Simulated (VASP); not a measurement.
Wanted: the native input for a VASP 6.6.1 run.

```yaml
Task: single point
Functional: PBE
Potentials_or_basis: VASP PAW PBE potentials, release 64 (Ra_sv, Si)
Cutoff: 500 eV
k_mesh: 4 × 4 × 4
Occupations: gaussian, width 0.05 eV
Spin: no spin polarisation
Dipole_correction: no
Further_INCAR_settings: ALGO = Normal; EDIFF = 1e-06; NBANDS = 16
```

The structure of RaSi2 lies in POSCAR:

```
RaSi2
1.0
    4.5105260014      0.0000000000      0.0000000000
   -2.2552630007      3.9062301016      0.0000000000
    0.0000000000      0.0000000000      5.4998881629
Ra Si
1 2
Direct
    0.0000000000      0.0000000000      0.0000000000
    0.3333333333      0.6666666667      0.5000000000
    0.6666666667      0.3333333333      0.5000000000
```

The input as run:

INCAR

```
SYSTEM = RaSi2
PREC = Accurate ; ENCUT = 500
EDIFF = 1E-6 ; ISMEAR = 0
SIGMA = 0.05 ; LREAL = .FALSE.
LASPH = .TRUE. ; NELM = 120
ALGO = Normal ; ISIF = 2
LWAVE = .FALSE. ; LCHARG = .FALSE.
GGA = PE ; NBANDS = 16
GGA_COMPAT = .FALSE.
```

KPOINTS

```
regular mesh
0
G
  4 4 4
  0 0 0
```

Potentials or basis: VASP PAW PBE potentials, release 64 (Ra_sv, Si).

Run with:

```bash
$ cat potpaw_PBE.64/Ra_sv/POTCAR potpaw_PBE.64/Si/POTCAR > POTCAR
$ mpirun -np 1 vasp_std > vasp.out
```

It gave:

| Quantity | Value |
| --- | --- |
| Pressure | -5.8 GPa |
| Band gap on the k mesh | zero (bands 9 and 10 overlap by 0.48 eV) |

Caveat: the k points lie up to 0.40 Å⁻¹ apart; spin-orbit coupling is left out, which moves the levels of the heavy elements.

Wall time 37 s on 1 thread of Intel Xeon 8259CL (shared host), peak memory 0.23 GiB.
